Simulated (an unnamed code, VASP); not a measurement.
**GdN: VASP beside the unnamed code**

File INCAR:

```
SYSTEM = GdN
ALGO = Normal ; EDIFF = 1E-6
ENCUT = 600 ; GGA = PE
GGA_COMPAT = .False. ; ISIF = 2
ISMEAR = 0 ; ISPIN = 2
LASPH = .True. ; LCHARG = .True.
LELF = .True. ; LMAXMIX = 6
LORBIT = 11 ; LREAL = .False.
LVHAR = .True. ; LWAVE = .False.
MAGMOM = 7 0 ; NBANDS = 22
NELM = 200 ; PREC = Accurate
SIGMA = 0.05
```

KPOINTS

```
k-points
0
Gamma
  8 8 8
  0 0 0
```

POSCAR

```
GdN
1.0
    0.0000000000      2.4995000000      2.4995000000
    2.4995000000      0.0000000000      2.4995000000
    2.4995000000      2.4995000000      0.0000000000
Gd N
1 1
Direct
    0.0000000000      0.0000000000      0.0000000000
    0.5000000000      0.5000000000      0.5000000000
```

Input for the unnamed code:

```yaml
crystal:
  lattice:
    - [0.0, 2.4995, 2.4995]
    - [2.4995, 0.0, 2.4995]
    - [2.4995, 2.4995, 0.0]
  atoms:
    - { symbol: Gd, position: [0.0, 0.0, 0.0], spin: 7.0 }
    - { symbol: "N", position: [0.5, 0.5, 0.5] }
basis:
  ecutwfc: 420
  ecutrho_ratio: 4
kpoints:
  mp_grid: { grid: [8, 8, 8] }
hamiltonian:
  xc: pbe
scf:
  occupations: { method: gaussian, width: 0.05 }
output:
  forces: true
  stress: true
  eigenvalues: true
  populations: true
magnetization:
  spin_polarized: true
```

Alike in both runs: task single point; functional PBE; k mesh 8 × 8 × 8; occupations gaussian, width 0.05 eV; collinear spin.

|  | VASP | unnamed code |
| --- | --- | --- |
| version | VASP 6.6.1 | unnamed code |
| potentials or method | VASP PAW PBE potentials, release 64 (Gd, N) | scalar-relativistic, plane waves, PAW |
| plane-wave cutoff (eV) | 600 | 420 |
| valence electrons in the cell | 23 | 23 |

The unnamed code gave:

| Property | Result |
| --- | --- |
| gap on the k mesh at the Fermi level (eV) | none |
| pressure (GPa) | -1.4 |
| net moment per atom (μB) | 3.50 |
| size of the moment on the site where the two differ most (μB) | 6.87 |

Question: Estimate VASP's values.

Answer: gap on the k mesh at the Fermi level (eV): none; pressure (GPa): -1.3; net moment per atom (μB): 3.50; size of the moment on the site where the two differ most (μB): 6.80.

Site moments also hang on the region over which each program counts them. A gap of «none» marks a metal or a gap that the smearing closes. The functional is the same, so the differences come from potentials, cutoffs and numerics. The unnamed code's warnings: stability check not made.

Spin-orbit coupling is off throughout.

Time and hardware:

- unnamed code: 2 s of wall time on 4 threads of an AMD EPYC 7R43 (Zen 3), started by `dft run input.yaml --threads 4 --pin off --max-ram 10240MiB --backend cpu --events-out ev --progress --plain --runs-dir out`.

Each time is that of a single run on a shared host, so it is rough. A time includes anything else that the run computed. The unnamed code was a development build. These times show the scale of the cost.
